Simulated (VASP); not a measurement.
# SnGe2 (Fm-3m) in VASP: single point with PBEsol

Aim: the single point of SnGe2 with PBEsol.

Program: VASP 6.6.1. These are calculated values, not measurements. Logs are shortened: lines on timing, memory, paths and dates and some standing lists are left out, and cuts for length are marked.

## Step 1: The cell of the first run

The structure is cubic, space group Fm-3m (No. 225). Conventional cell: a = 6.573 Å, b = 6.573 Å, c = 6.573 Å, α = 90.00°, β = 90.00°, γ = 90.00°. Sn (site symmetry m-3m) has 8 Ge at 2.85 Å within 3.7 Å. Within 3.7 Å of Ge (site symmetry -43m) lie 4 Sn at 2.85 Å and 6 Ge at 3.29 Å.

## Step 2: Single point, PBEsol

The input, INCAR:

```
SYSTEM = SnGe2
ALGO = Normal
EDIFF = 1E-6
ENCUT = 500
GGA = PS
GGA_COMPAT = .False.
ISIF = 2
ISMEAR = 0
LASPH = .True.
LCHARG = .False.
LREAL = .False.
LWAVE = .False.
NBANDS = 28
NELM = 120
PREC = Accurate
SIGMA = 0.05
```

The input, KPOINTS:

```
k-points
0
Gamma
  4 4 4
  0 0 0
```

The input, POSCAR:

```
SnGe2
1.0
    0.0000000000      3.2862774768      3.2862774768
    3.2862774768      0.0000000000      3.2862774768
    3.2862774768      3.2862774768      0.0000000000
Sn Ge
1 2
Direct
    0.0000000000      0.0000000000      0.0000000000
    0.2500000000      0.2500000000      0.2500000000
    0.7500000000      0.7500000000      0.7500000000
```

Potentials or basis: VASP PAW PBE potentials, release 64 (Sn_d, Ge_d).

Command:

```
cat potpaw_PBE.64/Sn_d/POTCAR potpaw_PBE.64/Ge_d/POTCAR > POTCAR
mpirun -np 1 vasp_std > vasp.out
```

OUTCAR:

```text
SYSTEM = SnGe2
   EDIFF = 1E-6
   ENCUT = 500
   GGA = PS
   ISIF = 2
   ISMEAR = 0
   LASPH = .True.
   LREAL = .False.
   NELM = 120
   PREC = Accurate

 ion  position               nearest neighbor table
   1  0.000  0.000  0.000-   3 2.85   3 2.85   3 2.85   2 2.85   3 2.85   2 2.85   2 2.85   2 2.85

   2  0.250  0.250  0.250-   1 2.85   1 2.85   1 2.85   1 2.85
   3  0.750  0.750  0.750-   1 2.85   1 2.85   1 2.85   1 2.85

  LATTYP: Found a face centered cubic cell.
 ALAT       =     6.5725549536

  Lattice vectors:

 A1 = (   0.0000000000,   3.2862774768,   3.2862774768)
 A2 = (   3.2862774768,   0.0000000000,   3.2862774768)
 A3 = (   3.2862774768,   3.2862774768,   0.0000000000)

Analysis of symmetry for initial positions (statically):
=====================================================================
 Subroutine PRICEL returns:
 Original cell was already a primitive cell.

 Routine SETGRP: Setting up the symmetry group for a
 face centered cubic supercell.

 Subroutine GETGRP returns: Found 48 space group operations
 (whereof 48 operations were pure point group operations)
 out of a pool of 48 trial point group operations.

The static configuration has the point symmetry O_h .

Analysis of symmetry for dynamics (positions and initial velocities):
=====================================================================
 Subroutine PRICEL returns:
 Original cell was already a primitive cell.

 Routine SETGRP: Setting up the symmetry group for a
 face centered cubic supercell.

 Subroutine GETGRP returns: Found 48 space group operations
 (whereof 48 operations were pure point group operations)
 out of a pool of 48 trial point group operations.

The dynamic configuration has the point symmetry O_h .

 Subroutine INISYM returns: Found 48 space group operations
 (whereof 48 operations are pure point group operations),
 and found     1 'primitive' translations

----------------------------------------------------------------------------------------

                                     Primitive cell

  volume of cell :      70.9811

  direct lattice vectors                    reciprocal lattice vectors
[... 65 lines left out ...]
   ICHARG =      2    charge: 1-file 2-atom 10-const
   ISPIN  =      1    spin polarized calculation?
   LNONCOLLINEAR =      F non collinear calculations
   LSORBIT =      F    spin-orbit coupling
   LASPH  =      T    aspherical Exc in radial PAW
   ENCUT  =  500.0 eV  36.75 Ry    6.06 a.u.   8.47  8.47  8.47*2*pi/ulx,y,z
   NELM   =    120;   NELMIN=  2; NELMDL= -5     # of ELM steps
   EDIFF  = 0.1E-05   stopping-criterion for ELM
   LREAL  =      F    real-space projection
   EDIFFG = 0.1E-04   stopping-criterion for IOM
   NSW    =      0    number of steps for IOM
   IBRION =     -1    ionic relax: 0-MD 1-quasi-New 2-CG
   NFREE  =      0    steps in history (QN), initial steepest desc. (CG)
   ISIF   =      2    stress and relaxation
   ISYM   =      2    0-nonsym 1-usesym 2-fastsym
   POTIM  = 0.5000    time-step for ionic-motion
   TEBEG  =    0.0;   TEEND  =   0.0 temperature during run
   PSTRESS=    0.0 pullay stress
   NELECT =      42.0000    total number of electrons
   NUPDOWN=      -1.0000    fix difference up-down
   EMIN   =  10.00;   EMAX   =-10.00  energy-range for DOS
   EFERMI =   0.00;   METHOD = LEGACY
   ISMEAR =     0;   SIGMA  =   0.05  broadening in eV -4-tet -1-fermi 0-gaus
   EFERMI_NEDOS =   21; number of points for ismear=-14 and -15
   IALGO  =     38    algorithm
   IMIX   =      4    mixing-type and parameters
     AMIX     =   0.40;   BMIX     =  1.00
     AMIX_MAG =   1.60;   BMIX_MAG =  1.00
  volume/ion in A,a.u.               =      23.66       159.67
  Fermi-wavevector in a.u.,A,eV,Ry     =   1.374391  2.597223 25.700741  1.888951
  Thomas-Fermi vector in A             =   2.499822
   LORBIT       =      0    0 simple, 1 ext, 2 COOP (PROOUT), +10 PAW based schemes
   GGA     = PS    functional components
   LHFCALC =     F    Hartree Fock is set to
   AEXX    =    0.0000 exact exchange contribution
   IVDW    =     0    specifies the selected vdW correction
   LEPSILON=     F    determine dielectric tensor
   LRPA    =     F    only Hartree local field effects (RPA)
 non-spin polarized calculation
 Gauss-broadening in eV      SIGMA  =   0.05
  energy-cutoff  :      500.00
  volume of cell :       70.98
 maximum number of plane-waves:      1812
 NGX is ok and might be reduce to    36
   NGX = 17   NGY = 17   NGZ = 17

 number of electron      41.9999962 magnetization

 Free energy of the ion-electron system (eV)
  ---------------------------------------------------
  ext. energy  EPLUGINS =         0.00000000
  ---------------------------------------------------
  free energy    TOTEN  =       -12.96526285 eV

  energy without entropy =      -12.96261417  energy(sigma->0) =      -12.96393851

 E-fermi :   6.4492     XC(G=0): -10.4209

 val. band max:        6.0853402464   @ k =   0.2500   0.0000   0.0000
 cond. band min:       6.4491872453   @ k =   0.2500   0.2500   0.0000
 fundamental gap:      0.3638469989
 Fermi energy:         6.4491738217

 k-point     1 :       0.0000    0.0000    0.0000
  band No.  band energies     occupation
      1     -18.4406      2.00000
      2     -18.4406      2.00000
      3     -18.4292      2.00000
      4     -18.4292      2.00000
      5     -18.4292      2.00000
      6     -18.4063      2.00000
[... 237 lines left out ...]
     27      12.6368      0.00000
     28      15.4492      0.00000

------------------------ aborting loop because EDIFF is reached ----------------------------------------

  FORCE on cell =-STRESS in cart. coord.  units (eV):
  Direction    XX          YY          ZZ          XY          YZ          ZX
  --------------------------------------------------------------------------------------
  -------------------------------------------------------------------------------------
  Total        0.8232176      0.8232176      0.8232176      0.0000000     -0.0000000      0.0000000
  in kB       18.5815753     18.5815753     18.5815753      0.0000000     -0.0000000      0.0000000
  external PRESSURE =      18.5815753 kB  Pullay stress =       0.0000000 kB

 VOLUME and BASIS-vectors are now :
 -----------------------------------------------------------------------------
  energy-cutoff  :      500.00
  volume of cell :       70.98
      direct lattice vectors                 reciprocal lattice vectors
     0.000000000  3.286277477  3.286277477    -0.152147834  0.152147834  0.152147834
     3.286277477  0.000000000  3.286277477     0.152147834 -0.152147834  0.152147834
     3.286277477  3.286277477  0.000000000     0.152147834  0.152147834 -0.152147834

 POSITION                                       TOTAL-FORCE (eV/Angst)
 -----------------------------------------------------------------------------------
      0.00000      0.00000      0.00000         0.000000     -0.000000      0.000000
      1.64314      1.64314      1.64314        -0.000000     -0.000000      0.000000
      4.92942      4.92942      4.92942         0.000000      0.000000     -0.000000
 -----------------------------------------------------------------------------------
    total drift:                                0.000000      0.000000      0.000000

  FREE ENERGIE OF THE ION-ELECTRON SYSTEM (eV)
  ---------------------------------------------------
  free  energy   TOTEN  =       -12.9652628521 eV

  energy  without entropy=      -12.9626141699  energy(sigma->0) =      -12.96393851
```

OSZICAR:

```text
N       E                     dE             d eps       ncg     rms          rms(c)
DAV:   1     0.347816932098E+03    0.34782E+03   -0.20765E+04   492   0.349E+03
DAV:   2     0.432735163883E+02   -0.30454E+03   -0.29923E+03   448   0.683E+02
DAV:   3    -0.104361738695E+02   -0.53710E+02   -0.53160E+02   516   0.190E+02
DAV:   4    -0.129762968367E+02   -0.25401E+01   -0.25349E+01   508   0.465E+01
DAV:   5    -0.130395674761E+02   -0.63271E-01   -0.63265E-01   516   0.782E+00    0.293E+00
DAV:   6    -0.129883575017E+02    0.51210E-01   -0.61936E-02   564   0.312E+00    0.160E+00
DAV:   7    -0.129658654893E+02    0.22492E-01   -0.33299E-02   552   0.229E+00    0.170E-01
DAV:   8    -0.129652113419E+02    0.65415E-03   -0.57348E-03   504   0.101E+00    0.546E-02
DAV:   9    -0.129652466757E+02   -0.35334E-04   -0.25782E-04   580   0.153E-01    0.214E-02
DAV:  10    -0.129652619267E+02   -0.15251E-04   -0.28841E-05   512   0.531E-02    0.466E-03
DAV:  11    -0.129652628521E+02   -0.92533E-06   -0.36914E-06   428   0.246E-02
   1 F= -.12965263E+02 E0= -.12963939E+02  d E =-.264868E-02
```

stdout:

```text
POSCAR found type information on POSCAR SnGe
 POSCAR found :  2 types and       3 ions
 scaLAPACK will be used
 -----------------------------------------------------------------------------
|                                                                             |
|                                                                             |
|     You enforced a specific xc type in the INCAR file but a different       |
|     I HOPE YOU KNOW WHAT YOU ARE DOING!                                     |
|                                                                             |
 -----------------------------------------------------------------------------

 LDA part: xc-table for (Slater+PW92), standard interpolation
 POSCAR, INCAR and KPOINTS ok, starting setup
 FFT: planning ... GRIDC
 FFT: planning ... GRID_SOFT
 FFT: planning ... GRID
 WAVECAR not read
 entering main loop
```

Run time: 14 s. Hardware: 1 thread of Intel Xeon Platinum 8375C at 2.90GHz (Ice Lake), shared host; peak memory 0.2 GiB.

Results:

| Quantity | Value |
| --- | --- |
| Free energy | -12.9653 eV |
| Pressure | 1.9 GPa |
| Band gap on the k mesh | zero (band 21 reaches 6.64 eV, above the bottom of band 22 at 5.57 eV) |

Caveat: the k points lie up to 0.41 Å⁻¹ apart; the PAW data sets were made with another functional, which shifts forces and pressure a little; spin-orbit coupling is left out, which moves the levels of the heavy elements.
